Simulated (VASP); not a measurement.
# ZrSi2O6 (C222) in VASP: a series of runs

Runs on ZrSi2O6. Level: PBE. Tasks: single point.

Everything below comes from runs of VASP 6.6.1. Logs are shortened: lines on timing, memory, paths and dates and some standing lists are left out, and cuts for length are marked.

## 1. The cell of the first run

Symmetry: C222, No. 21, orthorhombic system. The conventional cell has a = 5.213 Å, b = 9.956 Å, c = 6.042 Å, α = 90.00°, β = 90.00°, γ = 90.00°. Within 2.6 Å of Zr (site symmetry 222) lie 4 O at 1.96 Å. Si (site symmetry 2) has 4 O at 1.63 Å within 2.2 Å. Within 2.2 Å of O (site symmetry 1) lie 1 Si at 1.63 Å and 1 Zr at 1.96 Å. O (site symmetry 2) has 2 Si at 1.63 Å within 2.2 Å.

## 2. Single point, PBE

Input file INCAR:

```
PREC = Accurate ; ENCUT = 520
EDIFF = 1E-7 ; ISMEAR = 0
SIGMA = 0.1 ; LREAL = F
LASPH = T ; NELM = 60
ALGO = Normal ; ISIF = 2
LWAVE = F ; LCHARG = T
GGA = PE ; LELF = T
LVHAR = T ; NBANDS = 38
```

Input file KPOINTS:

```
Automatic mesh
0
Gamma
  6 6 4
```

Input file POSCAR:

```
ZrSi2O6
1.0
    2.6064982411     -4.9778639950      0.0000000000
    2.6064982411      4.9778639950      0.0000000000
    0.0000000000      0.0000000000      6.0424239042
Zr Si O
1 2 6
Direct
    0.5000000000      0.5000000000      0.0000000000
    0.5000000000      0.0000000000      0.3448719640
    0.0000000000      0.5000000000      0.6551280360
    0.8233191787      0.5874674370      0.8102617557
    0.2232569788      0.7767430212      0.5000000000
    0.5874674370      0.8233191787      0.1897382443
    0.1766808213      0.4125325630      0.8102617557
    0.7767430212      0.2232569788      0.5000000000
    0.4125325630      0.1766808213      0.1897382443
```

Potentials or basis: VASP PAW PBE potentials, release 64 (Zr_sv, Si, O).

On the command line:

```
> cat potpaw_PBE.64/Zr_sv/POTCAR potpaw_PBE.64/Si/POTCAR potpaw_PBE.64/O/POTCAR > POTCAR
> mpirun -np 1 vasp_std > vasp.out
```

OUTCAR:

```text
PREC = Accurate
   ENCUT = 520
   EDIFF = 1E-7
   ISMEAR = 0
   LREAL = F
   LASPH = T
   NELM = 60
   ISIF = 2
   GGA = PE

 ion  position               nearest neighbor table
   1  0.500  0.500  0.000-   4 1.96   6 1.96   7 1.96   9 1.96   2 3.50   3 3.50   2 3.50   3 3.50

   2  0.500  0.000  0.345-   5 1.63   8 1.63   6 1.63   9 1.63   1 3.50   1 3.50
   3  0.000  0.500  0.655-   5 1.63   8 1.63   7 1.63   4 1.63   1 3.50   1 3.50
   4  0.823  0.587  0.810-   3 1.63   1 1.96
   5  0.223  0.777  0.500-   2 1.63   3 1.63
   6  0.587  0.823  0.190-   2 1.63   1 1.96
   7  0.177  0.413  0.810-   3 1.63   1 1.96
   8  0.777  0.223  0.500-   2 1.63   3 1.63
   9  0.413  0.177  0.190-   2 1.63   1 1.96

  LATTYP: Found a base centered orthorhombic cell.
 ALAT       =     5.2129964822
 B/A-ratio  =     1.9097898922
 C/A-ratio  =     1.1591076121

  Lattice vectors:

 A1 = (   2.6064982411,  -4.9778639950,   0.0000000000)
 A2 = (   2.6064982411,   4.9778639950,   0.0000000000)
 A3 = (   0.0000000000,   0.0000000000,   6.0424239042)

Analysis of symmetry for initial positions (statically):
=====================================================================
 Subroutine PRICEL returns:
 Original cell was already a primitive cell.

 Routine SETGRP: Setting up the symmetry group for a
 base centered orthorhombic supercell.

 Subroutine GETGRP returns: Found  4 space group operations
 (whereof  4 operations were pure point group operations)
 out of a pool of  8 trial point group operations.

The static configuration has the point symmetry D_2 .

Analysis of symmetry for dynamics (positions and initial velocities):
=====================================================================
 Subroutine PRICEL returns:
 Original cell was already a primitive cell.

 Routine SETGRP: Setting up the symmetry group for a
 base centered orthorhombic supercell.

 Subroutine GETGRP returns: Found  4 space group operations
 (whereof  4 operations were pure point group operations)
 out of a pool of  8 trial point group operations.

The dynamic configuration has the point symmetry D_2 .

 Subroutine INISYM returns: Found  4 space group operations
 (whereof  4 operations are pure point group operations),
 and found     1 'primitive' translations

----------------------------------------------------------------------------------------

                                     Primitive cell

  volume of cell :     156.7984

  direct lattice vectors                    reciprocal lattice vectors
     2.606498241 -4.977863995  0.000000000     0.191828251 -0.100444689  0.000000000
     2.606498241  4.977863995  0.000000000     0.191828251  0.100444689  0.000000000
     0.000000000  0.000000000  6.042423904     0.000000000  0.000000000  0.165496499

  length of vectors
     5.618982384  5.618982384  6.042423904     0.216534555  0.216534555  0.165496499

  position of ions in fractional coordinates (direct lattice)
     0.500000000  0.500000000  0.000000000
     0.500000000  0.000000000  0.344871964
     0.000000000  0.500000000  0.655128036
     0.823319179  0.587467437  0.810261756
     0.223256979  0.776743021  0.500000000
     0.587467437  0.823319179  0.189738244
     0.176680821  0.412532563  0.810261756
     0.776743021  0.223256979  0.500000000
     0.412532563  0.176680821  0.189738244

  ion indices of the primitive-cell ions
   primitive index   ion index
                 1           1
                 2           2
                 3           3
                 4           4
                 5           5
                 6           6
                 7           7
                 8           8
                 9           9

----------------------------------------------------------------------------------------

 KPOINTS: Automatic mesh

Automatic generation of k-mesh.
 Grid dimensions read from file:
 generate k-points for:    6    6    4

 Generating k-lattice:

  Cartesian coordinates                     Fractional coordinates (reciprocal lattice)
     0.031971375 -0.016740781  0.000000000     0.166666667  0.000000000  0.000000000
     0.031971375  0.016740781  0.000000000     0.000000000  0.166666667  0.000000000
     0.000000000  0.000000000  0.041374125     0.000000000  0.000000000  0.250000000

  Length of vectors
     0.036089093  0.036089093  0.041374125

  Shift w.r.t. Gamma in fractional coordinates (k-lattice)
     0.000000000  0.000000000  0.000000000

 Subroutine IBZKPT returns following result:
 ===========================================

 Found     39 irreducible k-points:

 Following reciprocal coordinates:
            Coordinates               Weight
  0.000000  0.000000  0.000000      1.000000
  0.166667  0.000000  0.000000      4.000000
  0.333333  0.000000  0.000000      4.000000
  0.500000 -0.000000  0.000000      2.000000
  0.166667  0.166667  0.000000      2.000000
  0.333333  0.166667  0.000000      4.000000
[... 16 lines left out ...]
  0.333333  0.333333  0.250000      4.000000
  0.500000  0.333333  0.250000      8.000000
 [... further k-points ...]
   k-points           NKPTS =     39   k-points in BZ     NKDIM =     39   number of bands    NBANDS=     38
   number of dos      NEDOS =    301   number of ions     NIONS =      9
   total plane-waves  NPLWV =  84672
   dimension x,y,z NGX =    42 NGY =   42 NGZ =   48
   dimension x,y,z NGXF=    84 NGYF=   84 NGZF=   96
   ions per type =               1   2   6
   NGX,Y,Z   is equivalent  to a cutoff of  12.43, 12.43, 13.21 a.u.
   NGXF,Y,Z  is equivalent  to a cutoff of  24.85, 24.85, 26.41 a.u.
 SYSTEM =  unknown system
   PREC   = accura    normal or accurate (medium, high low for compatibility)
   ISTART =      0    job   : 0-new  1-cont  2-samecut
   ICHARG =      2    charge: 1-file 2-atom 10-const
   ISPIN  =      1    spin polarized calculation?
   LNONCOLLINEAR =      F non collinear calculations
   LSORBIT =      F    spin-orbit coupling
   LASPH  =      T    aspherical Exc in radial PAW
   ENCUT  =  520.0 eV  38.22 Ry    6.18 a.u.  10.45 10.45 11.23*2*pi/ulx,y,z
   NELM   =     60;   NELMIN=  2; NELMDL= -5     # of ELM steps
   EDIFF  = 0.1E-06   stopping-criterion for ELM
   LREAL  =      F    real-space projection
   EDIFFG = 0.1E-05   stopping-criterion for IOM
   NSW    =      0    number of steps for IOM
   IBRION =     -1    ionic relax: 0-MD 1-quasi-New 2-CG
   NFREE  =      0    steps in history (QN), initial steepest desc. (CG)
   ISIF   =      2    stress and relaxation
   ISYM   =      2    0-nonsym 1-usesym 2-fastsym
   POTIM  = 0.5000    time-step for ionic-motion
   TEBEG  =    0.0;   TEEND  =   0.0 temperature during run
   PSTRESS=    0.0 pullay stress
   NELECT =      56.0000    total number of electrons
   NUPDOWN=      -1.0000    fix difference up-down
   EMIN   =  10.00;   EMAX   =-10.00  energy-range for DOS
   EFERMI =   0.00;   METHOD = LEGACY
   ISMEAR =     0;   SIGMA  =   0.10  broadening in eV -4-tet -1-fermi 0-gaus
   EFERMI_NEDOS =   21; number of points for ismear=-14 and -15
   IALGO  =     38    algorithm
   IMIX   =      4    mixing-type and parameters
     AMIX     =   0.40;   BMIX     =  1.00
     AMIX_MAG =   1.60;   BMIX_MAG =  1.00
  volume/ion in A,a.u.               =      17.42       117.57
  Fermi-wavevector in a.u.,A,eV,Ry     =   1.161512  2.194939 18.355751  1.349110
  Thomas-Fermi vector in A             =   2.298083
   LORBIT       =      0    0 simple, 1 ext, 2 COOP (PROOUT), +10 PAW based schemes
   GGA     = PE    functional components
   LHFCALC =     F    Hartree Fock is set to
   AEXX    =    0.0000 exact exchange contribution
   IVDW    =     0    specifies the selected vdW correction
   LEPSILON=     F    determine dielectric tensor
   LRPA    =     F    only Hartree local field effects (RPA)
 non-spin polarized calculation
 Gauss-broadening in eV      SIGMA  =   0.10
  energy-cutoff  :      520.00
  volume of cell :      156.80
 maximum number of plane-waves:      4238
 NGX is ok and might be reduce to    42
   NGX = 21   NGY = 21   NGZ = 23

 number of electron      56.0000002 magnetization

 Free energy of the ion-electron system (eV)
  ---------------------------------------------------
  ext. energy  EPLUGINS =         0.00000000
  ---------------------------------------------------
  free energy    TOTEN  =       -75.54621961 eV

  energy without entropy =      -75.54621961  energy(sigma->0) =      -75.54621961

 E-fermi :   0.2114     XC(G=0):  -7.9720

 val. band max:       -0.2507956347   @ k =   0.5000   0.5000   0.0000
 cond. band min:       4.8031849129   @ k =   0.0000   0.0000   0.0000
 fundamental gap:      5.0539805476
 Fermi energy:         0.2114146070

 k-point     1 :       0.0000    0.0000    0.0000
  band No.  band energies     occupation
      1     -47.2820      2.00000
      2     -25.6336      2.00000
      3     -25.6270      2.00000
      4     -25.6249      2.00000
      5     -18.8992      2.00000
      6     -17.4797      2.00000
[... 30 lines left out ...]
     37       9.6330      0.00000
     38       9.8299      0.00000

 k-point     2 :       0.1667    0.0000    0.0000
  band No.  band energies     occupation
      1     -47.2820      2.00000
      2     -25.6348      2.00000
      3     -25.6271      2.00000
      4     -25.6249      2.00000
      5     -18.8298      2.00000
      6     -17.6601      2.00000
[... 30 lines left out ...]
     37       9.5540      0.00000
     38      10.0216      0.00000
[... 859 lines left out ...]
     37       9.4670      0.00000
     38       9.7429      0.00000

 k-point    24 :       0.5000    0.3333    0.2500
  band No.  band energies     occupation
      1     -47.2820      2.00000
      2     -25.6375      2.00000
      3     -25.6316      2.00000
      4     -25.6233      2.00000
      5     -18.7769      2.00000
      6     -17.6706      2.00000
[... 30 lines left out ...]
     37       9.4620      0.00000
     38       9.6698      0.00000

 [... further k-points ...]

------------------------ aborting loop because EDIFF is reached ----------------------------------------

  FORCE on cell =-STRESS in cart. coord.  units (eV):
  Direction    XX          YY          ZZ          XY          YZ          ZX
  --------------------------------------------------------------------------------------
  -------------------------------------------------------------------------------------
  Total        0.0405757      0.2712316      0.1605233      0.0000000      0.0000000      0.0000000
  in kB        0.4146054      2.7714637      1.6402390      0.0000000      0.0000000      0.0000000
  external PRESSURE =       1.6087694 kB  Pullay stress =       0.0000000 kB

 VOLUME and BASIS-vectors are now :
 -----------------------------------------------------------------------------
  energy-cutoff  :      520.00
  volume of cell :      156.80
      direct lattice vectors                 reciprocal lattice vectors
     2.606498241 -4.977863995  0.000000000     0.191828251 -0.100444689  0.000000000
     2.606498241  4.977863995  0.000000000     0.191828251  0.100444689  0.000000000
     0.000000000  0.000000000  6.042423904     0.000000000  0.000000000  0.165496499

 POSITION                                       TOTAL-FORCE (eV/Angst)
 -----------------------------------------------------------------------------------
      2.60650      0.00000      0.00000         0.000000     -0.000000      0.000000
      1.30325     -2.48893      2.08386         0.000000      0.000000      0.025700
      1.30325      2.48893      3.95856        -0.000000      0.000000     -0.025700
      3.67721     -1.17404      4.89595         0.004380      0.009386      0.008559
      2.60650      2.75518      3.02121         0.000000     -0.006524      0.000000
      3.67721      1.17404      1.14648         0.004380     -0.009386     -0.008559
      1.53578      1.17404      4.89595        -0.004380     -0.009386      0.008559
      2.60650     -2.75518      3.02121         0.000000      0.006524      0.000000
      1.53578     -1.17404      1.14648        -0.004380      0.009386     -0.008559
 -----------------------------------------------------------------------------------
    total drift:                               -0.000000      0.000000      0.000000

  FREE ENERGIE OF THE ION-ELECTRON SYSTEM (eV)
  ---------------------------------------------------
  free  energy   TOTEN  =       -75.5462196089 eV

  energy  without entropy=      -75.5462196089  energy(sigma->0) =      -75.54621961
```

It took 7.4 min on 1 thread of Intel Xeon 8259CL, shared host; peak memory 0.39 GiB.

What came out:

```yaml
Free_energy: -75.5462 eV
Pressure: 0.2 GPa
Largest_force: 0.026 eV/Å
Band_gap_on_the_k_mesh: 5.05 eV (least direct gap 5.28 eV)
```

Forces on the atoms (eV/Å):
```
Zr   0.000  0.000  0.000
Si   0.000  0.000  0.026
Si   0.000  0.000 -0.026
O    0.004  0.009  0.009
O    0.000 -0.007  0.000
O    0.004 -0.009 -0.009
O   -0.004 -0.009  0.009
O    0.000  0.007  0.000
O   -0.004  0.009 -0.009
```

A k mesh can miss the band edges.

## 3. Single point, PBE

Input file INCAR:

```
ALGO     = Normal         # electronic algorithm
EDIFF    = 1E-6           # SCF threshold, eV
ENCUT    = 520            # plane-wave cutoff, eV
GGA      = PE             # functional
ISIF     = 2              # what is computed and relaxed
ISMEAR   = 0              # smearing method
LASPH    = T              # aspherical terms in the spheres
LCHARG   = F              # write CHGCAR
LREAL    = F              # projectors in reciprocal space
LWAVE    = F              # write WAVECAR
NBANDS   = 38             # bands
NELM     = 60             # most SCF steps
PREC     = Accurate       # precision mode
SIGMA    = 0.02           # smearing width, eV
```

Input file KPOINTS:

```
k-points
0
Gamma
  6 6 4
```

Input file POSCAR:

```
ZrSi2O6
1.0
    2.6059552212     -4.9806508099      0.0000000000
    2.6059552212      4.9806508099      0.0000000000
    0.0000000000      0.0000000000      6.0403456069
Zr Si O
1 2 6
Direct
    0.5000000000      0.5000000000      0.0000000000
    0.5000000000      0.0000000000      0.3447632097
    0.0000000000      0.5000000000      0.6552367903
    0.8233642050      0.5874249261      0.8103896246
    0.2232630485      0.7767369515      0.5000000000
    0.5874249261      0.8233642050      0.1896103754
    0.1766357950      0.4125750739      0.8103896246
    0.7767369515      0.2232630485      0.5000000000
    0.4125750739      0.1766357950      0.1896103754
```

Potentials or basis: VASP PAW PBE potentials, release 64 (Zr_sv, Si, O).

On the command line:

```
> cat potpaw_PBE.64/Zr_sv/POTCAR potpaw_PBE.64/Si/POTCAR potpaw_PBE.64/O/POTCAR > POTCAR
> mpirun -np 1 vasp_std > vasp.out
```

Run time: 7.3 min. Hardware: 1 thread of Intel Xeon 8259CL, shared host; peak memory 0.39 GiB.

It converged, with:

| Quantity | Value |
| --- | --- |
| Free energy | -75.5463 eV |
| Pressure | 0.2 GPa |
| Largest force | 0.026 eV/Å |
| Band gap on the k mesh | 5.05 eV (least direct gap 5.28 eV) |

Forces in eV/Å, atoms in the order of the input:
```
Zr   0.000  0.000  0.000
Si   0.000  0.000  0.026
Si   0.000  0.000 -0.026
O    0.007  0.005  0.003
O    0.000 -0.007  0.000
O    0.007 -0.005 -0.003
O   -0.007 -0.005  0.003
O    0.000  0.007  0.000
O   -0.007  0.005 -0.003
```

Stress tensor (GPa, compression positive):
```
0.07 0.00 0.00
0.00 0.25 0.00
0.00 0.00 0.18
```

Levels at points of the mesh, in eV from the valence-band top:
| k point | band 25 | band 26 | band 27 | band 28 | band 29 | band 30 | band 31 | band 32 |
| --- | --- | --- | --- | --- | --- | --- | --- | --- |
| (0.00, 0.00, 0.00) | -0.79 | -0.35 | -0.23 | -0.23 | 5.05 | 5.63 | 5.80 | 6.57 |
| (0.50, 0.00, 0.00) | -0.95 | -0.76 | -0.38 | -0.09 | 5.56 | 5.94 | 6.46 | 6.54 |
| (0.50, 0.50, 0.00) | -1.00 | -0.59 | -0.12 | 0.00 | 5.41 | 5.94 | 6.17 | 6.51 |
| (0.00, 0.00, 0.50) | -0.74 | -0.09 | -0.03 | -0.01 | 5.60 | 5.71 | 6.31 | 6.60 |
| (0.50, 0.00, 0.50) | -0.89 | -0.57 | -0.50 | -0.18 | 5.60 | 5.93 | 6.42 | 6.78 |
| (0.50, 0.50, 0.50) | -0.78 | -0.53 | -0.41 | -0.34 | 5.55 | 6.09 | 6.15 | 6.60 |
